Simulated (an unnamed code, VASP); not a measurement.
# AlN: VASP beside the unnamed code

```xyz
2
Lattice="3.1211 0.0000 0.0000 -1.5605 2.7029 0.0000 0.0000 0.0000 15.5000" Properties=species:S:1:pos:R:3 pbc="T T T"
Al    0.0000    1.8020    4.0000
N     1.5605    0.9010    4.0000
```

Alike in both runs: task single point; functional PBE; dispersion D3(BJ); k mesh 9 × 9 × 1; occupations gaussian, width 0.05 eV; no spin polarisation.

```csv
,VASP,unnamed code
version,VASP 6.6.1,unnamed code
potentials or method,"VASP PAW PBE potentials, release 64 (Al, N), cutoff 520 eV","scalar-relativistic, plane waves, PAW"
valence electrons in the cell,8,8
```

|  | VASP | unnamed code | unnamed code less VASP |
| --- | --- | --- | --- |
| gap on the k mesh at the Fermi level (eV) | 2.92 | 2.92 | -0.002 |
| least direct gap on the mesh (eV) | 3.63 | 3.63 | -0.004 |

Run times:

- unnamed code: 0.8 s of wall time on 1 thread of an AMD EPYC 9R45 (Zen 5), started by `dft run input.yaml --threads 1 --pin off --max-ram 3072MiB --backend cpu --events-out ev --progress --plain --runs-dir out`.

Each run was timed once on a shared host, so it is rough. A run may also have computed things that aren't shown. The unnamed code was a development build.
